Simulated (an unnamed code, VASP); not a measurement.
**Al2Cu in VASP and in the unnamed code**

```xyz
18
Lattice="4.8771 0.0000 0.0000 1.1948 4.7284 0.0000 0.0000 0.0000 25.0811" Properties=species:S:1:pos:R:3 pbc="T T T"
Al    1.9273    3.0691    7.5502
Al    4.3605    0.8649    8.1552
Al    1.8745    0.2336    9.3363
Al    5.5395    3.0753   10.0630
Al    4.3337    0.7746   11.2492
Al    3.1512    3.6692   11.9371
Al    5.5060    3.0726   13.1440
Al    3.1288    1.2388   13.8319
Al    3.1177    3.6665   15.0181
Al    0.7109    1.7797   15.7448
Al    3.1020    1.1484   16.9259
Al    1.8529    3.6727   17.5308
Cu    4.3823    3.3694    7.8261
Cu    3.1102    2.4159    9.7425
Cu    1.8940    1.4599   11.6033
Cu    0.6914    0.5535   13.4777
Cu    5.5470    4.3259   15.3386
Cu    4.2749    3.3724   17.2550
```

Alike in both runs: functional PBEsol; k mesh 7 × 7 × 1; occupations gaussian, width 0.1 eV; no spin polarisation.

The unnamed code relaxed the structure, and its values are those at the end. VASP's run is a single point on that final structure, the one shown.

|  | VASP | unnamed code |
| --- | --- | --- |
| version | VASP 6.6.1 | unnamed code |
| potentials or method | VASP PAW PBE potentials, release 64 (Al, Cu) | scalar-relativistic, plane waves, PAW |
| plane-wave cutoff (eV) | 520 | 420 |
| valence electrons in the cell | 102 | 150 |

```csv
,VASP,unnamed code,unnamed code less VASP
gap on the k mesh at the Fermi level (eV),none,none,-
rms of the force components (eV/Å),0.008,0.003,-0.0052
```

VASP's potentials were made for PBE, not for PBEsol. A gap of «none» marks a metal or a gap that the smearing closes. VASP's potentials hold 102 valence electrons a cell and the unnamed code's 150, so a difference there can come from the potentials and not from the codes. The unnamed code's warnings: xc potential rough in thin density.

Cost of the runs:

|  | VASP | unnamed code |
| --- | --- | --- |
| wall time | not given | 9.5 min |
| run on | 1 core | 2 threads |
| processor | Intel Xeon 6975P-C (Granite Rapids) | Intel Xeon Platinum 8259CL (Skylake/Cascade Lake) |
| launch command | `mpirun -np 1 vasp_std > vasp.out` | `dft run input.yaml --threads 2 --pin off --max-ram 5120MiB --backend cpu --events-out ev --progress --plain --runs-dir out` |

Each time is that of a single run on a host shared with other jobs, which can slow it. The unnamed code's time covers its whole relaxation, of 6 steps. The unnamed code was a development build. These times show the scale of the cost.
